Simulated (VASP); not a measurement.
A run of VASP 6.6.1:

Contents of INCAR:

```
PREC = Accurate ; ENCUT = 500
EDIFF = 1E-6 ; ISMEAR = 0
SIGMA = 0.01 ; LREAL = F
LASPH = T ; NELM = 120
ALGO = Normal ; ISIF = 2
LWAVE = F ; LCHARG = F
GGA = PS ; NBANDS = 17
GGA_COMPAT = F
```

Contents of KPOINTS:

```
Automatic mesh
0
Gamma
  4 4 4
```

Contents of POSCAR:

```
SnTe
1.0
    0.0000000000      3.1508500000      3.1508500000
    3.1508500000      0.0000000000      3.1508500000
    3.1508500000      3.1508500000      0.0000000000
Sn Te
1 1
Direct
    0.0000000000      0.0000000000      0.0000000000
    0.5000000000      0.5000000000      0.5000000000
```

Potentials or basis: VASP PAW PBE potentials, release 64 (Sn_d, Te).

Command:

```console
$ cat potpaw_PBE.64/Sn_d/POTCAR potpaw_PBE.64/Te/POTCAR > POTCAR
$ mpirun -np 1 vasp_std > vasp.out
```

Hardware: 1 thread of Intel Xeon 8481C, on a shared host.

Question: How long does it take, and how much memory?

Answer: Wall time 14 s on 1 thread of Intel Xeon 8481C, with other jobs on the host, peak memory 0.17 GiB. Counts: scf iterations 12, k points 8.
